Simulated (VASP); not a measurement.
# W in VASP: single point with PBE+D3(BJ)

Aim: the single point of W with PBE+D3(BJ).

Program: VASP 6.6.1. These are calculated values, not measurements. Logs are shortened: lines on timing, memory, paths and dates and some standing lists are left out, and cuts for length are marked.

**1. The cell of the first run**

The cell holds a slab with vacuum, 4 atoms: a = 2.737 Å, b = 2.737 Å, c = 28.610 Å, α = 90.00°, β = 90.00°, γ = 109.47°.

**2. Single point, PBE+D3(BJ)**

Contents of INCAR:

```
PREC     = Accurate       # precision mode
ENCUT    = 400            # plane-wave cutoff, eV
EDIFF    = 1E-6           # SCF threshold, eV
ISMEAR   = 1              # smearing method
SIGMA    = 0.1            # smearing width, eV
LREAL    = F              # projectors in reciprocal space
LASPH    = T              # aspherical terms in the spheres
NELM     = 120            # most SCF steps
ALGO     = Normal         # electronic algorithm
ISIF     = 2              # what is computed and relaxed
LWAVE    = F              # write WAVECAR
LCHARG   = F              # write CHGCAR
LDIPOL   = T            
IDIPOL   = 3            
DIPOL    = 0.5 0.5 0.650
GGA      = PE             # functional
IVDW     = 12             # dispersion correction
NBANDS   = 36             # bands
GGA_COMPAT= F            
NELMDL   = -8
```

Contents of KPOINTS:

```
Automatic mesh
0
Gamma
  14 14 1
```

Contents of POSCAR:

```
W
1.0
    2.7370646249      0.0000000045      0.0000000000
   -0.9123549044      2.5805292653      0.0000000000
    0.0000000000      0.0000000000     28.6099509543
W
4
Direct
    0.5000000000      0.5000000000      0.5323067003
    0.0000000000      0.0000000000      0.6112303427
    0.5000000000      0.5000000000      0.6904636234
    0.0000000000      0.0000000000      0.7670211427
```

Potentials or basis: VASP PAW PBE potentials, release 64 (W_sv).

Launch:

```bash
> cat potpaw_PBE.64/W_sv/POTCAR > POTCAR
> mpirun -np 1 vasp_std > vasp.out
```

OUTCAR:

```text
PREC = Accurate
   ENCUT = 400
   EDIFF = 1E-6
   ISMEAR = 1
   LREAL = F
   LASPH = T
   NELM = 120
   ISIF = 2
   GGA = PE
   IVDW = 12
   NELMDL = -8
 IVDW          = 12

 ion  position               nearest neighbor table
   1  0.500  0.500  0.532-   2 2.76   2 2.76   2 3.18   2 3.18
   2  0.000  0.000  0.611-   1 2.76   1 2.76   3 2.76   3 2.76   1 3.18   1 3.18   3 3.18   3 3.18

   3  0.500  0.500  0.690-   4 2.70   4 2.70   2 2.76   2 2.76   4 3.13   4 3.13   2 3.18   2 3.18

   4  0.000  0.000  0.767-   3 2.70   3 2.70   3 3.13   3 3.13

  LATTYP: Found a base centered orthorhombic cell.
 ALAT       =     3.1604899741
 B/A-ratio  =     1.4142135770
 C/A-ratio  =     9.0523783302

  Lattice vectors:

 A1 = (   2.7370646249,   0.0000000045,   0.0000000000)
 A2 = (  -0.9123549044,   2.5805292653,   0.0000000000)
 A3 = (   0.0000000000,   0.0000000000,  28.6099509543)

Analysis of symmetry for initial positions (statically):
=====================================================================
 Subroutine PRICEL returns:
 Original cell was already a primitive cell.

 Routine SETGRP: Setting up the symmetry group for a
 base centered orthorhombic supercell.

 Subroutine GETGRP returns: Found  4 space group operations
 (whereof  4 operations were pure point group operations)
 out of a pool of  8 trial point group operations.

The static configuration has the point symmetry C_2v.

Analysis of symmetry for dynamics (positions and initial velocities):
=====================================================================
 Subroutine PRICEL returns:
 Original cell was already a primitive cell.

 Routine SETGRP: Setting up the symmetry group for a
 base centered orthorhombic supercell.

 Subroutine GETGRP returns: Found  4 space group operations
 (whereof  4 operations were pure point group operations)
 out of a pool of  8 trial point group operations.

The dynamic configuration has the point symmetry C_2v.

 Subroutine INISYM returns: Found  4 space group operations
 (whereof  4 operations are pure point group operations),
 and found     1 'primitive' translations

----------------------------------------------------------------------------------------

                                     Primitive cell

  volume of cell :     202.0742

  direct lattice vectors                    reciprocal lattice vectors
     2.737064625  0.000000004  0.000000000     0.365354910  0.129172472  0.000000000
    -0.912354904  2.580529265  0.000000000    -0.000000001  0.387517403  0.000000000
     0.000000000  0.000000000 28.609950954     0.000000000  0.000000000  0.034952874

  length of vectors
     2.737064625  2.737064625 28.609950954     0.387517403  0.387517403  0.034952874

  position of ions in fractional coordinates (direct lattice)
     0.500000000  0.500000000  0.532306700
     0.000000000  0.000000000  0.611230343
     0.500000000  0.500000000  0.690463623
     0.000000000  0.000000000  0.767021143

  ion indices of the primitive-cell ions
   primitive index   ion index
                 1           1
                 2           2
                 3           3
                 4           4

----------------------------------------------------------------------------------------

 KPOINTS: Automatic mesh

Automatic generation of k-mesh.
 Grid dimensions read from file:
 generate k-points for:   14   14    1

 Generating k-lattice:

  Cartesian coordinates                     Fractional coordinates (reciprocal lattice)
     0.026096779  0.009226605  0.000000000     0.071428571  0.000000000  0.000000000
    -0.000000000  0.027679815  0.000000000     0.000000000  0.071428571  0.000000000
     0.000000000  0.000000000  0.034952874     0.000000000  0.000000000  1.000000000

  Length of vectors
     0.027679815  0.027679815  0.034952874

  Shift w.r.t. Gamma in fractional coordinates (k-lattice)
     0.000000000  0.000000000  0.000000000

 Subroutine IBZKPT returns following result:
 ===========================================

 Found     57 irreducible k-points:

 Following reciprocal coordinates:
            Coordinates               Weight
  0.000000  0.000000  0.000000      1.000000
  0.071429  0.000000  0.000000      4.000000
  0.142857 -0.000000  0.000000      4.000000
  0.214286  0.000000  0.000000      4.000000
  0.285714  0.000000  0.000000      4.000000
  0.357143 -0.000000  0.000000      4.000000
[... 16 lines left out ...]
  0.214286  0.142857  0.000000      4.000000
  0.285714  0.142857  0.000000      4.000000
 [... further k-points ...]
   k-points           NKPTS =     57   k-points in BZ     NKDIM =     57   number of bands    NBANDS=     36
   number of dos      NEDOS =    301   number of ions     NIONS =      4
   total plane-waves  NPLWV =  62208
   dimension x,y,z NGX =    18 NGY =   18 NGZ =  192
   dimension x,y,z NGXF=    36 NGYF=   36 NGZF=  384
   ions per type =               4
   NGX,Y,Z   is equivalent  to a cutoff of  10.93, 10.93, 11.16 a.u.
   NGXF,Y,Z  is equivalent  to a cutoff of  21.87, 21.87, 22.31 a.u.
 SYSTEM =  unknown system
   PREC   = accura    normal or accurate (medium, high low for compatibility)
   ISTART =      0    job   : 0-new  1-cont  2-samecut
   ICHARG =      2    charge: 1-file 2-atom 10-const
   ISPIN  =      1    spin polarized calculation?
   LNONCOLLINEAR =      F non collinear calculations
   LSORBIT =      F    spin-orbit coupling
   LASPH  =      T    aspherical Exc in radial PAW
   ENCUT  =  400.0 eV  29.40 Ry    5.42 a.u.   4.46  4.46 46.66*2*pi/ulx,y,z
   NELM   =    120;   NELMIN=  2; NELMDL= -8     # of ELM steps
   EDIFF  = 0.1E-05   stopping-criterion for ELM
   LREAL  =      F    real-space projection
   EDIFFG = 0.1E-04   stopping-criterion for IOM
   NSW    =      0    number of steps for IOM
   IBRION =     -1    ionic relax: 0-MD 1-quasi-New 2-CG
   NFREE  =      0    steps in history (QN), initial steepest desc. (CG)
   ISIF   =      2    stress and relaxation
   ISYM   =      2    0-nonsym 1-usesym 2-fastsym
   POTIM  = 0.5000    time-step for ionic-motion
   TEBEG  =    0.0;   TEEND  =   0.0 temperature during run
   PSTRESS=    0.0 pullay stress
   NELECT =      56.0000    total number of electrons
   NUPDOWN=      -1.0000    fix difference up-down
   EMIN   =  10.00;   EMAX   =-10.00  energy-range for DOS
   EFERMI =   0.00;   METHOD = LEGACY
   ISMEAR =     1;   SIGMA  =   0.10  broadening in eV -4-tet -1-fermi 0-gaus
   EFERMI_NEDOS =   21; number of points for ismear=-14 and -15
   IALGO  =     38    algorithm
   IMIX   =      4    mixing-type and parameters
     AMIX     =   0.40;   BMIX     =  1.00
     AMIX_MAG =   1.60;   BMIX_MAG =  1.00
  volume/ion in A,a.u.               =      50.52       340.92
  Fermi-wavevector in a.u.,A,eV,Ry     =   1.067334  2.016970 15.499795  1.139203
  Thomas-Fermi vector in A             =   2.202948
   LORBIT       =      0    0 simple, 1 ext, 2 COOP (PROOUT), +10 PAW based schemes
   GGA     = PE    functional components
   LHFCALC =     F    Hartree Fock is set to
   AEXX    =    0.0000 exact exchange contribution
   IVDW    =    12    specifies the selected vdW correction
   LEPSILON=     F    determine dielectric tensor
   LRPA    =     F    only Hartree local field effects (RPA)
 non-spin polarized calculation
 Methfessel and Paxton  Order N= 1 SIGMA  =   0.10
  energy-cutoff  :      400.00
  volume of cell :      202.07
 maximum number of plane-waves:      3747
 NGX is ok and might be reduce to    18

 dipolmoment           0.000000      0.000000      0.183453 electrons x Angstroem

 number of electron      56.0000008 magnetization

 dipolmoment           0.000000      0.000000     -0.003720 electrons x Angstroem

 Free energy of the ion-electron system (eV)
  ---------------------------------------------------
  ext. energy  EPLUGINS =         0.00000000
  ---------------------------------------------------
  free energy    TOTEN  =       -48.92000230 eV

  energy without entropy =      -48.92146936  energy(sigma->0) =      -48.92049132

 E-fermi :   0.3459     XC(G=0):  -5.0646

 val. band max:        0.3451598172   @ k =  -0.2143   0.2143   0.0000
 cond. band min:       0.3493860244   @ k =  -0.2143   0.0714   0.0000
 fundamental gap:      0.0042262072
 Fermi energy:         0.3459277353

 k-point     1 :       0.0000    0.0000    0.0000
  band No.  band energies     occupation
      1     -73.9542      2.00000
      2     -73.8930      2.00000
      3     -73.7494      2.00000
      4     -73.7202      2.00000
      5     -38.6595      2.00000
      6     -38.3470      2.00000
[... 28 lines left out ...]
     35       2.5778      0.00000
     36       2.6061      0.00000

 k-point     2 :       0.0714    0.0000    0.0000
  band No.  band energies     occupation
      1     -73.9498      2.00000
      2     -73.8899      2.00000
      3     -73.7463      2.00000
      4     -73.7173      2.00000
      5     -38.6439      2.00000
      6     -38.3473      2.00000
[... 28 lines left out ...]
     35       2.5239      0.00000
     36       2.6416      0.00000

 k-point     3 :       0.1429   -0.0000    0.0000
  band No.  band energies     occupation
      1     -73.9375      2.00000
      2     -73.8813      2.00000
      3     -73.7378      2.00000
      4     -73.7092      2.00000
      5     -38.5995      2.00000
      6     -38.3559      2.00000
[... 28 lines left out ...]
     35       2.5529      0.00000
     36       2.5713      0.00000

 k-point     4 :       0.2143    0.0000    0.0000
  band No.  band energies     occupation
      1     -73.9194      2.00000
      2     -73.8691      2.00000
      3     -73.7256      2.00000
      4     -73.6975      2.00000
      5     -38.5359      2.00000
      6     -38.3983      2.00000
[... 28 lines left out ...]
     35       2.6082      0.00000
     36       2.8516      0.00000

 k-point     5 :       0.2857    0.0000    0.0000
  band No.  band energies     occupation
      1     -73.8985      2.00000
      2     -73.8561      2.00000
      3     -73.7119      2.00000
      4     -73.6845      2.00000
      5     -38.5041      2.00000
      6     -38.4841      2.00000
[... 655 lines left out ...]
 k-point    22 :       0.1429    0.1429    0.0000
  band No.  band energies     occupation
      1     -73.9142      2.00000
      2     -73.8693      2.00000
      3     -73.7252      2.00000
      4     -73.6977      2.00000
      5     -38.4986      2.00000
      6     -38.4051      2.00000
[... 28 lines left out ...]
     35       2.9132      0.00000
     36       3.0566      0.00000

 k-point    23 :       0.2143    0.1429    0.0000
  band No.  band energies     occupation
      1     -73.8949      2.00000
      2     -73.8581      2.00000
      3     -73.7129      2.00000
      4     -73.6860      2.00000
      5     -38.4549      2.00000
      6     -38.4383      2.00000
[... 28 lines left out ...]
     35       3.1872      0.00000
     36       3.3522      0.00000

 k-point    24 :       0.2857    0.1429    0.0000
  band No.  band energies     occupation
      1     -73.8750      2.00000
      2     -73.8466      2.00000
      3     -73.6996      2.00000
      4     -73.6731      2.00000
      5     -38.5263      2.00000
      6     -38.4875      2.00000
[... 28 lines left out ...]
     35       3.3600      0.00000
     36       3.3892      0.00000

 [... further k-points ...]

------------------------ aborting loop because EDIFF is reached ----------------------------------------

 vacuum level on the upper side and lower side of the slab       (xc-potential included)        -0.054         0.040

 Edisp (eV)   -1.98157

 E8    (eV) :    -1.0524

  FORCE on cell =-STRESS in cart. coord.  units (eV):
  Direction    XX          YY          ZZ          XY          YZ          ZX
  --------------------------------------------------------------------------------------
  -------------------------------------------------------------------------------------
  Total      -4.39627    -5.05948    -2.47171    -0.93793     0.00000     0.00000
  in kB     -34.85649   -40.11491   -19.59734    -7.43653     0.00000     0.00000
  external pressure =      -31.52 kB  Pullay stress =        0.00 kB

 VOLUME and BASIS-vectors are now :
 -----------------------------------------------------------------------------
  energy-cutoff  :      400.00
  volume of cell :      202.07
      direct lattice vectors                 reciprocal lattice vectors
     2.737064625  0.000000004  0.000000000     0.365354910  0.129172472  0.000000000
    -0.912354904  2.580529265  0.000000000    -0.000000001  0.387517403  0.000000000
     0.000000000  0.000000000 28.609950954     0.000000000  0.000000000  0.034952874

 POSITION                                       TOTAL-FORCE (eV/Angst)
 -----------------------------------------------------------------------------------
      0.91235      1.29026     15.22927        -0.000000      0.000000      0.715026
      0.00000      0.00000     17.48727         0.000000      0.000000     -0.507085
      0.91235      1.29026     19.75413         0.000000      0.000000     -0.058301
      0.00000      0.00000     21.94444        -0.000000      0.000000     -0.149641
 -----------------------------------------------------------------------------------
    total drift:                                0.000000      0.000000      0.000157

  FREE ENERGIE OF THE ION-ELECTRON SYSTEM (eV)
  ---------------------------------------------------
  free  energy   TOTEN  =       -50.9015721249 eV

  energy  without entropy=      -50.9030391826  energy(sigma->0) =      -50.90206114

 vacuum level on the upper side and lower side of the slab         5.064         5.163
```

Wall time 6.1 min (1 thread of Intel Xeon (Emerald Rapids), shared host); peak memory 0.36 GiB.

Results:

```
Free energy                : -50.9016 eV
Largest force              : 0.715 eV/Å
Band gap on the k mesh     : zero (bands 28 and 29 overlap by 1.93 eV)
Dispersion energy per atom : -0.495 eV
```

Forces in eV/Å, atoms in the order of the input:
```
W    0.000  0.000  0.715
W    0.000  0.000 -0.507
W    0.000  0.000 -0.058
W    0.000  0.000 -0.150
```

Caveat: spin-orbit coupling is left out, which moves the levels of the heavy elements.
